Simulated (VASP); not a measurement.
# Si in VASP: notebook

The runs below take Si through single point, relaxation of cell and atoms, with PBE.

Program: VASP 6.6.1. These are calculated values, not measurements. Logs are shortened: lines on timing, memory, paths and dates and some standing lists are left out, and cuts for length are marked.

## (1) The cell of the first run

The cell holds a slab with vacuum, 1 atom: a = 2.404 Å, b = 2.404 Å, c = 23.800 Å, α = 90.00°, β = 90.00°, γ = 90.00°.

## (2) Single point, PBE

INCAR

```
ALGO = Normal
DIPOL = 0.5 0.5 0.462
EDIFF = 1E-6
ENCUT = 400
GGA = PE
GGA_COMPAT = F
IDIPOL = 3
ISIF = 2
ISMEAR = -1
LASPH = T
LCHARG = F
LDIPOL = T
LREAL = F
LWAVE = F
NBANDS = 8
NELM = 120
NELMDL = -8
PREC = Accurate
SIGMA = 0.05
```

KPOINTS

```
k-points
0
Gamma
  17 17 1
```

POSCAR

```
Si
1.0
    2.4039013263      0.0000000000      0.0000000000
    0.0000000000      2.4039013263      0.0000000000
    0.0000000000      0.0000000000     23.8000000000
Si
1
Direct
    0.0000000000      0.0000000000      0.4621848740
```

Potentials or basis: VASP PAW PBE potentials, release 64 (Si).

On the command line:

```
$ cat potpaw_PBE.64/Si/POTCAR > POTCAR
$ mpirun -np 1 vasp_std > vasp.out
```

OUTCAR:

```text
EDIFF = 1E-6
   ENCUT = 400
   GGA = PE
   ISIF = 2
   ISMEAR = -1
   LASPH = T
   LREAL = F
   NELM = 120
   NELMDL = -8
   PREC = Accurate

 ion  position               nearest neighbor table
   1  0.000  0.000  0.462-

  LATTYP: Found a simple tetragonal cell.
 ALAT       =     2.4039013263
 C/A-ratio  =     9.9005727646

  Lattice vectors:

 A1 = (   2.4039013263,   0.0000000000,   0.0000000000)
 A2 = (   0.0000000000,   2.4039013263,   0.0000000000)
 A3 = (   0.0000000000,   0.0000000000,  23.8000000000)

Analysis of symmetry for initial positions (statically):
=====================================================================
 Subroutine PRICEL returns:
 Original cell was already a primitive cell.

 Routine SETGRP: Setting up the symmetry group for a
 simple tetragonal supercell.

 Subroutine GETGRP returns: Found 16 space group operations
 (whereof  8 operations were pure point group operations)
 out of a pool of 16 trial point group operations.

The static configuration has the point symmetry C_4v.
 The point group associated with its full space group is D_4h.

Analysis of symmetry for dynamics (positions and initial velocities):
=====================================================================
 Subroutine PRICEL returns:
 Original cell was already a primitive cell.

 Routine SETGRP: Setting up the symmetry group for a
 simple tetragonal supercell.

 Subroutine GETGRP returns: Found 16 space group operations
 (whereof  8 operations were pure point group operations)
 out of a pool of 16 trial point group operations.

The dynamic configuration has the point symmetry C_4v.
 The point group associated with its full space group is D_4h.

 Subroutine INISYM returns: Found 16 space group operations
 (whereof  8 operations are pure point group operations),
 and found     1 'primitive' translations

----------------------------------------------------------------------------------------

                                     Primitive cell

  volume of cell :     137.5340

  direct lattice vectors                    reciprocal lattice vectors
     2.403901326  0.000000000  0.000000000     0.415990452  0.000000000  0.000000000
     0.000000000  2.403901326  0.000000000     0.000000000  0.415990452  0.000000000
     0.000000000  0.000000000 23.800000000     0.000000000  0.000000000  0.042016807

  length of vectors
     2.403901326  2.403901326 23.800000000     0.415990452  0.415990452  0.042016807

  position of ions in fractional coordinates (direct lattice)
     0.000000000  0.000000000  0.462184874

  ion indices of the primitive-cell ions
[... 85 lines left out ...]
   NELECT =       4.0000    total number of electrons
   NUPDOWN=      -1.0000    fix difference up-down
   EMIN   =  10.00;   EMAX   =-10.00  energy-range for DOS
   EFERMI =   0.00;   METHOD = LEGACY
   ISMEAR =    -1;   SIGMA  =   0.05  broadening in eV -4-tet -1-fermi 0-gaus
   EFERMI_NEDOS =   21; number of points for ismear=-14 and -15
   IALGO  =     38    algorithm
   IMIX   =      4    mixing-type and parameters
     AMIX     =   0.40;   BMIX     =  1.00
     AMIX_MAG =   1.60;   BMIX_MAG =  1.00
  volume/ion in A,a.u.               =     137.53       928.13
  Fermi-wavevector in a.u.,A,eV,Ry     =   0.503452  0.951386  3.448586  0.253464
  Thomas-Fermi vector in A             =   1.512979
   LORBIT       =      0    0 simple, 1 ext, 2 COOP (PROOUT), +10 PAW based schemes
   GGA     = PE    functional components
   LHFCALC =     F    Hartree Fock is set to
   AEXX    =    0.0000 exact exchange contribution
   IVDW    =     0    specifies the selected vdW correction
   LEPSILON=     F    determine dielectric tensor
   LRPA    =     F    only Hartree local field effects (RPA)
 non-spin polarized calculation
  energy-cutoff  :      400.00
  volume of cell :      137.53
 maximum number of plane-waves:      2572
 NGX is ok and might be reduce to    16
   NGX =  7   NGY =  7   NGZ = 77

 dipolmoment           0.000000      0.000000     -0.000001 electrons x Angstroem

 number of electron       3.9999999 magnetization

 dipolmoment           0.000000      0.000000      0.000001 electrons x Angstroem

 Free energy of the ion-electron system (eV)
  ---------------------------------------------------
  ext. energy  EPLUGINS =         0.00000000
  ---------------------------------------------------
  free energy    TOTEN  =        -4.52076358 eV

  energy without entropy =       -4.51516957  energy(sigma->0) =       -4.51796658

 E-fermi :  -3.1936     XC(G=0):  -1.9003

 val. band max:       -3.1999784319   @ k =   0.3529   0.3529   0.0000
 cond. band min:      -3.1809952072   @ k =   0.3529   0.1176   0.0000
 fundamental gap:      0.0189832247
 Fermi energy:        -3.1935567849

 k-point     1 :       0.0000    0.0000    0.0000
  band No.  band energies     occupation
      1     -14.7879      2.00000
      2      -6.3993      2.00000
      3      -0.0986      0.00000
      4       1.2874      0.00000
      5       1.5939      0.00000
      6       2.2782      0.00000
      7       2.3681      0.00000
      8       3.8357      0.00000
[... 243 lines left out ...]
 k-point    24 :       0.4706    0.1176    0.0000
  band No.  band energies     occupation
      1      -9.1254      2.00000
      2      -7.5968      2.00000
      3      -1.4149      0.00000
      4       1.7612      0.00000
      5       5.6120      0.00000
      6       7.1370      0.00000
      7       7.3851      0.00000
      8       7.7329      0.00000

 [... further k-points ...]

------------------------ aborting loop because EDIFF is reached ----------------------------------------

 vacuum level on the upper side and lower side of the slab       (xc-potential included)        -0.015        -0.014

  FORCE on cell =-STRESS in cart. coord.  units (eV):
  Direction    XX          YY          ZZ          XY          YZ          ZX
  --------------------------------------------------------------------------------------
  -------------------------------------------------------------------------------------
  Total       -0.0070439     -0.0070439     -0.0022014      0.0000000      0.0000000      0.0000000
  in kB       -0.0820566     -0.0820566     -0.0256452      0.0000000      0.0000000      0.0000000
  external PRESSURE =      -0.0632528 kB  Pullay stress =       0.0000000 kB

 VOLUME and BASIS-vectors are now :
 -----------------------------------------------------------------------------
  energy-cutoff  :      400.00
  volume of cell :      137.53
      direct lattice vectors                 reciprocal lattice vectors
     2.403901326  0.000000000  0.000000000     0.415990452  0.000000000  0.000000000
     0.000000000  2.403901326  0.000000000     0.000000000  0.415990452  0.000000000
     0.000000000  0.000000000 23.800000000     0.000000000  0.000000000  0.042016807

 POSITION                                       TOTAL-FORCE (eV/Angst)
 -----------------------------------------------------------------------------------
      0.00000      0.00000     11.00000         0.000000      0.000000      0.000000
 -----------------------------------------------------------------------------------
    total drift:                                0.000000      0.000000      0.000009

  FREE ENERGIE OF THE ION-ELECTRON SYSTEM (eV)
  ---------------------------------------------------
  free  energy   TOTEN  =        -4.5207635829 eV

  energy  without entropy=       -4.5151695688  energy(sigma->0) =       -4.51796658

 vacuum level on the upper side and lower side of the slab         1.527         1.527
```

stdout:

```text
POSCAR found type information on POSCAR Si
 POSCAR found :  1 types and       1 ions
 scaLAPACK will be used
 LDA part: xc-table for (Slater+PW92), standard interpolation
 POSCAR, INCAR and KPOINTS ok, starting setup
 FFT: planning ... GRIDC
 FFT: planning ... GRID_SOFT
 FFT: planning ... GRID
 WAVECAR not read
 entering main loop
```

Wall time 23 s (1 thread of Intel Xeon 8481C, shared host); peak memory 0.19 GiB.

What came out:

```
Free energy            : -4.5208 eV
Band gap on the k mesh : zero (bands 2 and 3 overlap by 1.15 eV)
```

## (3) Relaxation of cell and atoms, PBE

This run uses another cell than the first one.

INCAR

```
SYSTEM = Si
ALGO = Normal
DIPOL = 0.5 0.5 0.462
EDIFF = 1E-7
EDIFFG = -0.01
ENCUT = 500
GGA = PE
GGA_COMPAT = .FALSE.
IBRION = 2
IDIPOL = 3
ISIF = 3
ISMEAR = -1
LASPH = .TRUE.
LCHARG = .FALSE.
LDIPOL = .TRUE.
LREAL = .FALSE.
LWAVE = .FALSE.
NELM = 120
NELMDL = -8
NELMIN = 4
NSW = 32
PREC = Accurate
SIGMA = 0.05
```

KPOINTS

```
k-points
0
G
  17 17 1
  0 0 0
```

POSCAR

```
Si
1.0
    2.4066861175      0.0000000000      0.0000000000
    0.0000000000      2.4066861175      0.0000000000
    0.0000000000      0.0000000000     23.8000000000
Si
1
Direct
    0.0000000000      0.0000000000      0.4621848740
```

Potentials or basis: VASP PAW PBE potentials, release 64 (Si).

On the command line:

```
$ cat potpaw_PBE.64/Si/POTCAR > POTCAR
$ mpirun -np 1 vasp_std > vasp.out
```

Run time: 53 s. Hardware: 1 thread of Intel Xeon 8481C, shared host; peak memory 0.24 GiB.

The run converged. Its results:

| Quantity | Value |
| --- | --- |
| Free energy | -4.5209 eV |
| Relaxed cell | a = 2.403 Å, b = 2.403 Å, c = 23.799 Å, α = 90.00°, β = 90.00°, γ = 90.00° |
| Space group after relaxing (to 0.1 Å) | P4/mmm (No. 123) |
| Energy gained by relaxing | 0.1 meV/atom |
| Ionic steps | 3 |
| Band gap on the k mesh | zero (bands 2 and 3 overlap by 1.15 eV) |

Final structure:
```cif
data_structure
_symmetry_space_group_name_H-M 'P 1'
_symmetry_Int_Tables_number 1
_cell_length_a 2.4035
_cell_length_b 2.4035
_cell_length_c 23.7989
_cell_angle_alpha 90.000
_cell_angle_beta 90.000
_cell_angle_gamma 90.000
_cell_volume 137.48
loop_
_atom_site_label
_atom_site_type_symbol
_atom_site_fract_x
_atom_site_fract_y
_atom_site_fract_z
_atom_site_occupancy
Si1 Si 0.00000 0.00000 0.46218 1
```

Levels at points of the mesh, in eV from the Fermi level:
```tsv
k point	band 1	band 2	band 3	band 4	band 5	band 6
(0.00, 0.00, 0.00)	-11.60	-3.21	3.09	4.46	4.78	5.46
```

## (4) Relaxation of cell and atoms, PBE

This run uses another cell than the first one.

INCAR, as its differences from that of step 3:

```diff
@@ -2,3 +2,3 @@
 ALGO = Normal
-DIPOL = 0.5 0.5 0.462
+DIPOL = 0.5 0.5 0.500
 EDIFF = 1E-7
@@ -20,3 +20,3 @@
 NELMIN = 4
-NSW = 32
+NSW = 80
 PREC = Accurate
```

KPOINTS

```
k-points
0
G
  18 18 1
  0 0 0
```

POSCAR

```
Si
1.0
    2.2200000000      0.0000000000      0.0000000000
    0.0000000000      2.2200000000      0.0000000000
    0.0000000000      0.0000000000     22.0000000000
Si
1
Direct
    0.0000000000      0.0000000000      0.5000000000
```

On the command line:

```
$ cat potpaw_PBE.64/Si/POTCAR > POTCAR
$ mpirun -np 1 vasp_std > vasp.out
```

Wall time 64 s (1 thread of Intel Xeon 8481C, shared host); peak memory 0.2 GiB.

It converged, with:

```yaml
Free_energy: -4.5303 eV
Relaxed_cell: a = 2.406 Å, b = 2.406 Å, c = 22.000 Å, α = 90.00°, β = 90.00°, γ = 90.00°
Space_group_after_relaxing_to_0.1_Å: P4/mmm (No. 123)
Energy_gained_by_relaxing: 335.3 meV/atom
Ionic_steps: 5
Band_gap_on_the_k_mesh: zero (bands 2 and 3 overlap by 1.02 eV)
```

Step by step:
| step | energy change (eV) | largest force (eV/Å) | pressure (GPa) | volume (Å³) |
| --- | --- | --- | --- | --- |
| 1 | 0.0000 | 0.0000 | 4.46 | 108.42 |
| 2 | 0.0784 | 0.0000 | -1.88 | 161.01 |
| 3 | -0.3340 | 0.0000 | -0.19 | 128.83 |
| 4 | -0.3352 | 0.0000 | -0.06 | 127.79 |
| 5 | -0.3353 | 0.0000 | 0.00 | 127.39 |

Final structure:
```cif
data_structure
_symmetry_space_group_name_H-M 'P 1'
_symmetry_Int_Tables_number 1
_cell_length_a 2.4063
_cell_length_b 2.4063
_cell_length_c 22.0003
_cell_angle_alpha 90.000
_cell_angle_beta 90.000
_cell_angle_gamma 90.000
_cell_volume 127.39
loop_
_atom_site_label
_atom_site_type_symbol
_atom_site_fract_x
_atom_site_fract_y
_atom_site_fract_z
_atom_site_occupancy
Si1 Si 0.00000 0.00000 0.50000 1
```

Levels at points of the mesh, in eV from the Fermi level:
```csv
k point,band 1,band 2,band 3,band 4,band 5,band 6
"(0.00, 0.00, 0.00)",-11.50,-3.14,3.14,4.49,4.84,5.68
"(0.50, 0.00, 0.00)",-5.77,-5.09,1.67,4.49,9.12,9.86
"(0.50, 0.50, 0.00)",-0.89,-0.89,1.38,3.16,6.24,9.05
```

Caveat: the volume moved by over 15 % at a fixed basis, so the end points are rough.

## (5) The runs side by side

```csv
task,cell,k mesh,cutoff (eV),gap on the mesh (eV),relaxed volume (Å³/atom)
single point,"a = 2.404, b = 2.404, c = 23.800 Å, 1 atom",17 × 17 × 1,400,none,-
relaxation of cell and atoms,"relaxed from a = 2.407, b = 2.407, c = 23.800 Å, 1 atom",17 × 17 × 1,500,none,137.48
relaxation of cell and atoms,"relaxed from a = 2.220, b = 2.220, c = 22.000 Å, 1 atom",18 × 18 × 1,500,none,127.39
```

Alike in all rows: level PBE; potentials or basis VASP PAW PBE potentials, release 64 (Si); no spin polarisation; smearing fermi-dirac 0.05 eV.

Caveats: the volume moved by over 15 % at a fixed basis, so the end points are rough (at least some runs).

Total energies depend on the potentials used, so only differences within one code and one set of settings carry meaning.

The gap in the log of VASP goes by the Fermi energy; the results here count the filled bands.